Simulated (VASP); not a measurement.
Wanted: the native input for a VASP 6.6.1 run.

```yaml
Task: single point
Functional: r2SCAN
Potentials_or_basis: VASP PAW PBE potentials, release 64 (Ir_sv_GW)
Cutoff: 620 eV
k_mesh: 16 × 16 × 16
Occupations: fermi-dirac, width 0.05 eV
Spin: collinear spin
Starting_moments: "[0.791] μB"
Dipole_correction: no
Further_INCAR_settings: ALGO = Normal; EDIFF = 1e-06; NBANDS = 18
```

The system is Ir.

```
Ir
1.0
    -1.56703    1.56703    1.56703
     1.56703   -1.56703    1.56703
     1.56703    1.56703   -1.56703
Ir
1
Direct
  0.00000 0.00000 0.00000
```

This isn't the form of Ir at room conditions, which is fcc.

These files were run (other wordings do the same):

POSCAR

```
Ir
1.0
   -1.5670322854      1.5670322854      1.5670322854
    1.5670322854     -1.5670322854      1.5670322854
    1.5670322854      1.5670322854     -1.5670322854
Ir
1
Direct
    0.0000000000      0.0000000000      0.0000000000
```

INCAR.step1

```
PREC     = Accurate       # precision mode
ENCUT    = 620            # plane-wave cutoff, eV
ISMEAR   = -1             # smearing method
SIGMA    = 0.05           # smearing width, eV
LREAL    = F              # projectors in reciprocal space
LASPH    = T              # aspherical terms in the spheres
NELM     = 200            # most SCF steps
ISPIN    = 2              # spin polarisation
MAGMOM   = 0.791          # initial moments
LMAXMIX  = 4              # l up to which the mixer works
NBANDS   = 18             # bands
GGA      = PE             # functional
ALGO     = Normal         # electronic algorithm
EDIFF    = 1E-5           # SCF threshold, eV
LWAVE    = T              # write WAVECAR
LCHARG   = F              # write CHGCAR
GGA_COMPAT= F
```

INCAR.step2

```
PREC     = Accurate       # precision mode
ENCUT    = 620            # plane-wave cutoff, eV
EDIFF    = 1E-6           # SCF threshold, eV
ISMEAR   = -1             # smearing method
SIGMA    = 0.05           # smearing width, eV
LREAL    = F              # projectors in reciprocal space
LASPH    = T              # aspherical terms in the spheres
NELM     = 200            # most SCF steps
ALGO     = Normal         # electronic algorithm
ISIF     = 2              # what is computed and relaxed
LWAVE    = F              # write WAVECAR
LCHARG   = F              # write CHGCAR
ISPIN    = 2              # spin polarisation
MAGMOM   = 0.791          # initial moments
LORBIT   = 11             # projections on sites
LMAXMIX  = 4              # l up to which the mixer works
METAGGA  = R2SCAN         # meta-GGA
LMIXTAU  = T            
NBANDS   = 18             # bands
ISTART   = 1            
GGA_COMPAT= F
```

KPOINTS

```
Automatic mesh
0
Gamma
  16 16 16
```

Potentials or basis: VASP PAW PBE potentials, release 64 (Ir_sv_GW).

Command:

```sh
$ cat potpaw_PBE.64/Ir_sv_GW/POTCAR > POTCAR
$ cp INCAR.step1 INCAR
$ mpirun -np 1 vasp_std > vasp.out
$ cp INCAR.step2 INCAR
$ mpirun -np 1 vasp_std > vasp.out
```

It gave:

- Pressure: -12.0 GPa
- Net moment: 0.80 μB per cell
- Site moments: Ir +0.93 μB
- Valence electrons inside the program's atomic spheres: Ir 16.01

Caveat: the cell stands under tension; the PAW data sets were made with another functional, which shifts forces and pressure a little.

It took 6.7 min on 1 thread of AMD EPYC 7R43 64-Core Processor (Zen 3) (shared host), peak memory 0.19 GiB.
